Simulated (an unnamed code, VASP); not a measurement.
## One calculation of RbBr, two programs

```
CELL_PARAMETERS angstrom
0.00000 3.45595 3.45595
3.45595 0.00000 3.45595
3.45595 3.45595 0.00000
ATOMIC_POSITIONS crystal
Rb 0.00000 0.00000 0.00000
Br 0.50000 0.50000 0.50000
```

Alike in both runs: functional r2SCAN; k mesh 7 × 7 × 7; occupations fermi-dirac, width 0.03 eV; no spin polarisation.

The unnamed code relaxed the structure, and its values are those at the end. VASP's run is a single point on that final structure, the one shown.

|  | VASP | unnamed code |
| --- | --- | --- |
| version | VASP 6.6.1 | unnamed code |
| potentials or method | VASP PAW PBE potentials, release 64 (Rb_sv, Br) | PAW with the unnamed code's default frozen-core files, scalar-relativistic |
| plane-wave cutoff (eV) | 520 | 500 |
| valence electrons in the cell | 16 | 16 |

|  | VASP | unnamed code | unnamed code less VASP |
| --- | --- | --- | --- |
| pressure (GPa) | 0.1 | 0.1 | -0.02 |

VASP's potentials were made for PBE, not for r2SCAN. The unnamed code's warnings: stress scf threshold loose.

Cost of the runs:

- unnamed code: 3.7 s of wall time on 1 thread of an Intel Xeon Platinum 8488C (Sapphire Rapids), started by `dft run input.yaml --threads 1 --pin off --max-ram 2048MiB --backend cpu --events-out ev --progress --plain --runs-dir out`.

Each run was timed once on a shared host, so it is rough. The unnamed code's time covers its whole relaxation. The unnamed code was a development build.
